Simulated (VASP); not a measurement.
# AcSb (Cmcm) in VASP: a series of runs

Runs on AcSb. Level: PBE. Tasks: single point.

All numbers are computed with VASP 6.6.1; they aren't measurements. Logs are shortened: lines on timing, memory, paths and dates and some standing lists are left out, and cuts for length are marked.

## (1) The cell of the first run

Symmetry: Cmcm, No. 63, orthorhombic system. Conventional cell: a = 4.529 Å, b = 12.992 Å, c = 5.184 Å, α = 90.00°, β = 90.00°, γ = 90.00°. Within 4.8 Å of Ac (site symmetry m2m) lie 7 Sb at 3.38 to 3.85 Å and 8 Ac at 4.14 to 4.74 Å. Within 4.6 Å of Sb (site symmetry m2m) lie 7 Ac at 3.38 to 3.85 Å and 4 Sb at 3.96 to 4.53 Å.

## (2) Single point, PBE (38.13 Å³/atom)

The input, INCAR:

```
PREC = Accurate ; ENCUT = 500
EDIFF = 1E-6 ; ISMEAR = 0
SIGMA = 0.05 ; LREAL = False
LASPH = True ; NELM = 200
ALGO = Normal ; ISIF = 2
LWAVE = False ; LCHARG = True
GGA = PE ; LELF = True
LVHAR = True ; NBANDS = 24
GGA_COMPAT = False ; LMAXMIX = 6
```

The input, KPOINTS:

```
regular mesh
0
Gamma
  8 8 8
```

The input, POSCAR:

```
AcSb
1.0
    2.2647264657     -6.4960515784      0.0000000000
    2.2647264657      6.4960515784      0.0000000000
    0.0000000000      0.0000000000      5.1835401740
Ac Sb
2 2
Direct
    0.8756531128      0.1243468872      0.2500000000
    0.1243468872      0.8756531128      0.7500000000
    0.6153529197      0.3846470803      0.2500000000
    0.3846470803      0.6153529197      0.7500000000
```

Potentials or basis: VASP PAW PBE potentials, release 64 (Ac, Sb).

Started as:

```
> cat potpaw_PBE.64/Ac/POTCAR potpaw_PBE.64/Sb/POTCAR > POTCAR
> mpirun -np 1 vasp_std > vasp.out
```

OUTCAR:

```text
PREC = Accurate
   ENCUT = 500
   EDIFF = 1E-6
   ISMEAR = 0
   LREAL = False
   LASPH = True
   NELM = 200
   ISIF = 2
   GGA = PE

 ion  position               nearest neighbor table
   1  0.876  0.124  0.250-   3 3.38   4 3.44   4 3.44   4 3.44   4 3.44
   2  0.124  0.876  0.750-   4 3.38   3 3.44   3 3.44   3 3.44   3 3.44
   3  0.615  0.385  0.250-   1 3.38   2 3.44   2 3.44   2 3.44   2 3.44
   4  0.385  0.615  0.750-   2 3.38   1 3.44   1 3.44   1 3.44   1 3.44

  LATTYP: Found a base centered orthorhombic cell.
 ALAT       =     4.5294529314
 B/A-ratio  =     2.8683603414
 C/A-ratio  =     1.1444075593

  Lattice vectors:

 A1 = (   2.2647264657,  -6.4960515784,   0.0000000000)
 A2 = (   2.2647264657,   6.4960515784,   0.0000000000)
 A3 = (   0.0000000000,   0.0000000000,   5.1835401740)

Analysis of symmetry for initial positions (statically):
=====================================================================
 Subroutine PRICEL returns:
 Original cell was already a primitive cell.

 Routine SETGRP: Setting up the symmetry group for a
 base centered orthorhombic supercell.

 Subroutine GETGRP returns: Found  8 space group operations
 (whereof  4 operations were pure point group operations)
 out of a pool of  8 trial point group operations.

The static configuration has the point symmetry C_2h.
 The point group associated with its full space group is D_2h.

Analysis of symmetry for dynamics (positions and initial velocities):
=====================================================================
 Subroutine PRICEL returns:
 Original cell was already a primitive cell.

 Routine SETGRP: Setting up the symmetry group for a
 base centered orthorhombic supercell.

 Subroutine GETGRP returns: Found  8 space group operations
 (whereof  4 operations were pure point group operations)
 out of a pool of  8 trial point group operations.

The dynamic configuration has the point symmetry C_2h.
 The point group associated with its full space group is D_2h.

 Subroutine INISYM returns: Found  8 space group operations
 (whereof  4 operations are pure point group operations),
 and found     1 'primitive' translations

----------------------------------------------------------------------------------------

                                     Primitive cell

  volume of cell :     152.5182

  direct lattice vectors                    reciprocal lattice vectors
     2.264726466 -6.496051578  0.000000000     0.220777214 -0.076969832  0.000000000
     2.264726466  6.496051578  0.000000000     0.220777214  0.076969832  0.000000000
     0.000000000  0.000000000  5.183540174     0.000000000  0.000000000  0.192918347

  length of vectors
     6.879511034  6.879511034  5.183540174     0.233809609  0.233809609  0.192918347

  position of ions in fractional coordinates (direct lattice)
     0.875653113  0.124346887  0.250000000
     0.124346887  0.875653113  0.750000000
     0.615352920  0.384647080  0.250000000
     0.384647080  0.615352920  0.750000000

  ion indices of the primitive-cell ions
   primitive index   ion index
                 1           1
                 2           2
                 3           3
                 4           4

----------------------------------------------------------------------------------------

 KPOINTS: regular mesh

Automatic generation of k-mesh.
 Grid dimensions read from file:
 generate k-points for:    8    8    8

 Generating k-lattice:

  Cartesian coordinates                     Fractional coordinates (reciprocal lattice)
     0.027597152 -0.009621229  0.000000000     0.125000000 -0.000000000  0.000000000
     0.027597152  0.009621229  0.000000000    -0.000000000  0.125000000  0.000000000
     0.000000000  0.000000000  0.024114793     0.000000000  0.000000000  0.125000000

  Length of vectors
     0.029226201  0.029226201  0.024114793

  Shift w.r.t. Gamma in fractional coordinates (k-lattice)
     0.000000000  0.000000000  0.000000000

 Subroutine IBZKPT returns following result:
 ===========================================

 Found    105 irreducible k-points:

 Following reciprocal coordinates:
            Coordinates               Weight
  0.000000  0.000000  0.000000      1.000000
  0.125000  0.000000  0.000000      4.000000
  0.250000  0.000000  0.000000      4.000000
  0.375000  0.000000  0.000000      4.000000
  0.500000  0.000000  0.000000      2.000000
  0.125000  0.125000  0.000000      2.000000
[... 16 lines left out ...]
  0.125000  0.000000  0.125000      8.000000
  0.250000  0.000000  0.125000      8.000000
 [... further k-points ...]
   k-points           NKPTS =    105   k-points in BZ     NKDIM =    105   number of bands    NBANDS=     24
   number of dos      NEDOS =    301   number of ions     NIONS =      4
   total plane-waves  NPLWV = 100000
   dimension x,y,z NGX =    50 NGY =   50 NGZ =   40
   dimension x,y,z NGXF=   100 NGYF=  100 NGZF=   80
   ions per type =               2   2
   NGX,Y,Z   is equivalent  to a cutoff of  12.08, 12.08, 12.83 a.u.
   NGXF,Y,Z  is equivalent  to a cutoff of  24.17, 24.17, 25.66 a.u.
 SYSTEM =  unknown system
   PREC   = accura    normal or accurate (medium, high low for compatibility)
   ISTART =      0    job   : 0-new  1-cont  2-samecut
   ICHARG =      2    charge: 1-file 2-atom 10-const
   ISPIN  =      1    spin polarized calculation?
   LNONCOLLINEAR =      F non collinear calculations
   LSORBIT =      F    spin-orbit coupling
   LASPH  =      T    aspherical Exc in radial PAW
   ENCUT  =  500.0 eV  36.75 Ry    6.06 a.u.  12.54 12.54  9.45*2*pi/ulx,y,z
   NELM   =    200;   NELMIN=  2; NELMDL= -5     # of ELM steps
   EDIFF  = 0.1E-05   stopping-criterion for ELM
   LREAL  =      F    real-space projection
   EDIFFG = 0.1E-04   stopping-criterion for IOM
   NSW    =      0    number of steps for IOM
   IBRION =     -1    ionic relax: 0-MD 1-quasi-New 2-CG
   NFREE  =      0    steps in history (QN), initial steepest desc. (CG)
   ISIF   =      2    stress and relaxation
   ISYM   =      2    0-nonsym 1-usesym 2-fastsym
   POTIM  = 0.5000    time-step for ionic-motion
   TEBEG  =    0.0;   TEEND  =   0.0 temperature during run
   PSTRESS=    0.0 pullay stress
   NELECT =      32.0000    total number of electrons
   NUPDOWN=      -1.0000    fix difference up-down
   EMIN   =  10.00;   EMAX   =-10.00  energy-range for DOS
[... 5 lines left out ...]
     AMIX     =   0.40;   BMIX     =  1.00
     AMIX_MAG =   1.60;   BMIX_MAG =  1.00
  volume/ion in A,a.u.               =      38.13       257.31
  Fermi-wavevector in a.u.,A,eV,Ry     =   0.972787  1.838300 12.875381  0.946314
  Thomas-Fermi vector in A             =   2.103113
   LORBIT       =      0    0 simple, 1 ext, 2 COOP (PROOUT), +10 PAW based schemes
   GGA     = PE    functional components
   LHFCALC =     F    Hartree Fock is set to
   AEXX    =    0.0000 exact exchange contribution
   IVDW    =     0    specifies the selected vdW correction
   LEPSILON=     F    determine dielectric tensor
   LRPA    =     F    only Hartree local field effects (RPA)
 non-spin polarized calculation
 Gauss-broadening in eV      SIGMA  =   0.05
  energy-cutoff  :      500.00
  volume of cell :      152.52
 maximum number of plane-waves:      3905
   NGX = 25   NGY = 25   NGZ = 19

 number of electron      31.9999997 magnetization

 Free energy of the ion-electron system (eV)
  ---------------------------------------------------
  ext. energy  EPLUGINS =         0.00000000
  ---------------------------------------------------
  free energy    TOTEN  =       -20.72749692 eV

  energy without entropy =      -20.72677733  energy(sigma->0) =      -20.72713712

 E-fermi :   6.0619     XC(G=0):  -9.3266

 val. band max:        6.0604085152   @ k =  -0.3750   0.3750   0.0000
 cond. band min:       6.0792455814   @ k =   0.5000   0.5000   0.1250
 fundamental gap:      0.0188370662
 Fermi energy:         6.0618821070

 k-point     1 :       0.0000    0.0000    0.0000
  band No.  band energies     occupation
      1     -29.5396      2.00000
      2     -29.5144      2.00000
      3      -9.5022      2.00000
      4      -9.3758      2.00000
      5      -9.1451      2.00000
      6      -9.1367      2.00000
[... 16 lines left out ...]
     23       8.5218      0.00000
     24       8.8628      0.00000

 k-point     2 :       0.1250    0.0000    0.0000
  band No.  band energies     occupation
      1     -29.5384      2.00000
      2     -29.5140      2.00000
      3      -9.4919      2.00000
      4      -9.3639      2.00000
      5      -9.2023      2.00000
      6      -9.1683      2.00000
[... 16 lines left out ...]
     23       9.0922      0.00000
     24       9.1159      0.00000

 k-point     3 :       0.2500    0.0000    0.0000
  band No.  band energies     occupation
      1     -29.5353      2.00000
      2     -29.5131      2.00000
      3      -9.4708      2.00000
      4      -9.3340      2.00000
      5      -9.3287      2.00000
      6      -9.2437      2.00000
[... 16 lines left out ...]
     23       9.4552      0.00000
     24       9.9780      0.00000

 k-point     4 :       0.3750    0.0000    0.0000
  band No.  band energies     occupation
      1     -29.5321      2.00000
      2     -29.5123      2.00000
      3      -9.4688      2.00000
      4      -9.4414      2.00000
      5      -9.3022      2.00000
      6      -9.2969      2.00000
[... 16 lines left out ...]
     23       9.5590      0.00000
     24      10.0393      0.00000

 k-point     5 :       0.5000    0.0000    0.0000
  band No.  band energies     occupation
      1     -29.5307      2.00000
      2     -29.5120      2.00000
      3      -9.4982      2.00000
      4      -9.4654      2.00000
      5      -9.3070      2.00000
      6      -9.2883      2.00000
[... 16 lines left out ...]
     23       9.9231      0.00000
     24      10.2202      0.00000

 k-point     6 :       0.1250    0.1250    0.0000
  band No.  band energies     occupation
      1     -29.5358      2.00000
      2     -29.5125      2.00000
      3      -9.4786      2.00000
      4      -9.3397      2.00000
      5      -9.3045      2.00000
      6      -9.2672      2.00000
[... 16 lines left out ...]
     23       9.6023      0.00000
     24      10.0403      0.00000
[... 379 lines left out ...]
 k-point    21 :       0.5000    0.5000    0.0000
  band No.  band energies     occupation
      1     -29.5335      2.00000
      2     -29.5206      2.00000
      3      -9.4064      2.00000
      4      -9.3064      2.00000
      5      -9.2379      2.00000
      6      -9.2094      2.00000
[... 16 lines left out ...]
     23       8.7408      0.00000
     24       8.7926      0.00000

 k-point    22 :       0.0000    0.0000    0.1250
  band No.  band energies     occupation
      1     -29.5386      2.00000
      2     -29.5152      2.00000
      3      -9.4884      2.00000
      4      -9.3873      2.00000
      5      -9.1645      2.00000
      6      -9.1420      2.00000
[... 16 lines left out ...]
     23       8.8932      0.00000
     24       9.1316      0.00000

 k-point    23 :       0.1250    0.0000    0.1250
  band No.  band energies     occupation
      1     -29.5373      2.00000
      2     -29.5148      2.00000
      3      -9.4810      2.00000
      4      -9.3738      2.00000
      5      -9.2046      2.00000
      6      -9.1682      2.00000
[... 16 lines left out ...]
     23       8.9686      0.00000
     24       9.4096      0.00000

 k-point    24 :       0.2500    0.0000    0.1250
  band No.  band energies     occupation
      1     -29.5343      2.00000
      2     -29.5138      2.00000
      3      -9.4639      2.00000
      4      -9.3503      2.00000
      5      -9.3183      2.00000
      6      -9.2433      2.00000
[... 16 lines left out ...]
     23       9.3937      0.00000
     24       9.4401      0.00000

 [... further k-points ...]
[... 5 lines left out ...]
  --------------------------------------------------------------------------------------
  -------------------------------------------------------------------------------------
  Total       -1.5597292     -1.5180020     -1.5382162      0.0000000      0.0000000      0.0000000
  in kB      -16.3846855    -15.9463482    -16.1586949      0.0000000      0.0000000      0.0000000
  external PRESSURE =     -16.1632429 kB  Pullay stress =       0.0000000 kB

 VOLUME and BASIS-vectors are now :
 -----------------------------------------------------------------------------
  energy-cutoff  :      500.00
  volume of cell :      152.52
      direct lattice vectors                 reciprocal lattice vectors
     2.264726466 -6.496051578  0.000000000     0.220777214 -0.076969832  0.000000000
     2.264726466  6.496051578  0.000000000     0.220777214  0.076969832  0.000000000
     0.000000000  0.000000000  5.183540174     0.000000000  0.000000000  0.192918347

 POSITION                                       TOTAL-FORCE (eV/Angst)
 -----------------------------------------------------------------------------------
      2.26473     -4.88052      1.29589         0.000000     -0.001077      0.000000
      2.26473      4.88052      3.88766         0.000000      0.001077     -0.000000
      2.26473     -1.49868      1.29589         0.000000      0.006828     -0.000000
      2.26473      1.49868      3.88766         0.000000     -0.006828     -0.000000
 -----------------------------------------------------------------------------------
    total drift:                               -0.000000     -0.000000      0.000000

  FREE ENERGIE OF THE ION-ELECTRON SYSTEM (eV)
  ---------------------------------------------------
  free  energy   TOTEN  =       -20.7274969169 eV

  energy  without entropy=      -20.7267773293  energy(sigma->0) =      -20.72713712
```

Wall time 17 min (1 thread of Intel Xeon 8259CL, shared host); peak memory 0.57 GiB.

Results:

| Item | Value |
| --- | --- |
| Free energy | -20.7275 eV |
| Pressure | -1.6 GPa |
| Largest force | 0.007 eV/Å |
| Band gap on the k mesh | zero (bands 16 and 17 overlap by 0.04 eV) |

Forces on the atoms (eV/Å):
```
Ac   0.000 -0.001  0.000
Ac   0.000  0.001  0.000
Sb   0.000  0.007  0.000
Sb   0.000 -0.007  0.000
```

Caveat: spin-orbit coupling is left out, which moves the levels of the heavy elements.

## (3) Single point, PBE (39.23 Å³/atom)

This run uses another cell than the first one, of 39.23 Å³/atom.

The input, INCAR:

```
PREC = Accurate
ENCUT = 500
EDIFF = 1E-6
ISMEAR = 0
SIGMA = 0.05
LREAL = False
LASPH = True
NELM = 200
ALGO = Normal
ISIF = 2
LWAVE = False
LCHARG = False
GGA = PE
NBANDS = 24
GGA_COMPAT = False
LMAXMIX = 6
```

The input, KPOINTS:

```
Automatic mesh
0
Gamma
  8 8 8
```

The input, POSCAR:

```
AcSb
1.0
    2.2858737230     -6.6087575993      0.0000000000
    2.2858737230      6.6087575993      0.0000000000
    0.0000000000      0.0000000000      5.1936187845
Ac Sb
2 2
Direct
    0.8749313053      0.1250686947      0.2500000000
    0.1250686947      0.8749313053      0.7500000000
    0.6167558722      0.3832441278      0.2500000000
    0.3832441278      0.6167558722      0.7500000000
```

Potentials or basis: VASP PAW PBE potentials, release 64 (Ac, Sb).

Started as:

```
> cat potpaw_PBE.64/Ac/POTCAR potpaw_PBE.64/Sb/POTCAR > POTCAR
> mpirun -np 1 vasp_std > vasp.out
```

Wall time 20 min (1 thread of Intel Xeon 8259CL, shared host); peak memory 0.62 GiB.

It converged, with:

```yaml
Free_energy: -20.6695 eV
Pressure: -2.6 GPa
Largest_force: 0.003 eV/Å
Band_gap_on_the_k_mesh: zero (bands 16 and 17 overlap by 0.06 eV)
```

Forces in eV/Å, atoms in the order of the input:
```
Ac   0.000  0.003  0.000
Ac   0.000 -0.003  0.000
Sb   0.000 -0.001  0.000
Sb   0.000  0.001  0.000
```

Levels at points of the mesh, in eV from the Fermi level:
```tsv
k point	band 14	band 15	band 16	band 17	band 18	band 19
(0.00, 0.00, 0.00)	-0.59	-0.32	-0.05	0.33	0.40	0.58
(0.50, 0.00, 0.00)	-2.35	-1.63	-0.22	1.35	1.44	2.38
(0.50, 0.50, 0.00)	-0.52	-0.41	-0.28	0.08	0.91	1.49
(0.00, 0.00, 0.50)	-1.47	-1.39	-1.39	1.58	1.58	2.20
(0.50, 0.00, 0.50)	-1.59	-0.92	-0.92	1.08	1.08	2.07
(0.50, 0.50, 0.50)	-1.26	-1.21	-1.21	1.88	1.88	2.35
```

Caveat: spin-orbit coupling is left out, which moves the levels of the heavy elements.

## (4) Single point, PBE (40.33 Å³/atom)

This run uses another cell than the first one, of 40.33 Å³/atom.

The input, INCAR:

```
PREC = Accurate ; ENCUT = 500
EDIFF = 1E-6 ; ISMEAR = 0
SIGMA = 0.05 ; LREAL = False
LASPH = True ; NELM = 200
ALGO = Normal ; ISIF = 2
LWAVE = False ; LCHARG = False
GGA = PE ; NBANDS = 24
GGA_COMPAT = False ; LMAXMIX = 6
```

KPOINTS is that of step 3.

The input, POSCAR:

```
AcSb
1.0
    2.3111891492     -6.7402145256      0.0000000000
    2.3111891492      6.7402145256      0.0000000000
    0.0000000000      0.0000000000      5.1777589172
Ac Sb
2 2
Direct
    0.8736177861      0.1263822139      0.2500000000
    0.1263822139      0.8736177861      0.7500000000
    0.6187886688      0.3812113312      0.2500000000
    0.3812113312      0.6187886688      0.7500000000
```

Started as:

```
> cat potpaw_PBE.64/Ac/POTCAR potpaw_PBE.64/Sb/POTCAR > POTCAR
> mpirun -np 1 vasp_std > vasp.out
```

Wall time 16 min (1 thread of Intel Xeon 8259CL, shared host); peak memory 0.63 GiB.

Results (log left out):

| Property | Result |
| --- | --- |
| Free energy | -20.5887 eV |
| Pressure | -3.3 GPa |
| Largest force | 0.006 eV/Å |
| Band gap on the k mesh | zero (bands 16 and 17 overlap by 0.09 eV) |

Forces on the atoms (eV/Å):
```
Ac   0.000  0.006  0.000
Ac   0.000 -0.006  0.000
Sb   0.000 -0.001  0.000
Sb   0.000  0.001  0.000
```

Levels at points of the mesh, in eV from the Fermi level:
| k point | band 13 | band 14 | band 15 | band 16 | band 17 | band 18 | band 19 | band 20 |
| --- | --- | --- | --- | --- | --- | --- | --- | --- |
| (0.00, 0.00, 0.00) | -0.54 | -0.50 | -0.32 | -0.08 | 0.39 | 0.43 | 0.49 | 1.40 |
| (0.50, 0.00, 0.00) | -2.33 | -2.27 | -1.61 | -0.26 | 1.38 | 1.42 | 2.37 | 2.57 |
| (0.50, 0.50, 0.00) | -1.11 | -0.52 | -0.40 | -0.23 | 0.07 | 0.88 | 1.46 | 1.86 |
| (0.00, 0.00, 0.50) | -1.48 | -1.48 | -1.39 | -1.39 | 1.55 | 1.55 | 2.26 | 2.26 |
| (0.50, 0.00, 0.50) | -1.53 | -1.53 | -0.92 | -0.92 | 1.01 | 1.01 | 2.02 | 2.02 |
| (0.50, 0.50, 0.50) | -1.29 | -1.29 | -1.23 | -1.23 | 2.00 | 2.00 | 2.33 | 2.33 |

Caveat: the cell stands under tension; spin-orbit coupling is left out, which moves the levels of the heavy elements.

## (5) Overview

| cell | gap on the mesh (eV) | pressure (GPa) | largest force (eV/Å) |
| --- | --- | --- | --- |
| a = 6.880, b = 6.880, c = 5.184 Å, angles 90.0, 90.0, 141.6°, 4 atoms, atomic positions A | none | -1.6 | 0.01 |
| a = 6.993, b = 6.993, c = 5.194 Å, angles 90.0, 90.0, 141.8°, 4 atoms, atomic positions B | none | -2.6 | - |
| a = 7.125, b = 7.125, c = 5.178 Å, angles 90.0, 90.0, 142.1°, 4 atoms, atomic positions C | none | -3.3 | 0.01 |

Alike in all rows: task single point; level PBE; potentials or basis VASP PAW PBE potentials, release 64 (Ac, Sb); no spin polarisation; k mesh 8 × 8 × 8; cutoff (eV) 500; smearing gaussian 0.05 eV.

Caveats: spin-orbit coupling is left out, which moves the levels of the heavy elements; the cell stands under tension (at least some runs).

Total energies depend on the potentials used, so only differences within one code and one set of settings carry meaning.

The gap in the log of VASP goes by the Fermi energy; the results here count the filled bands.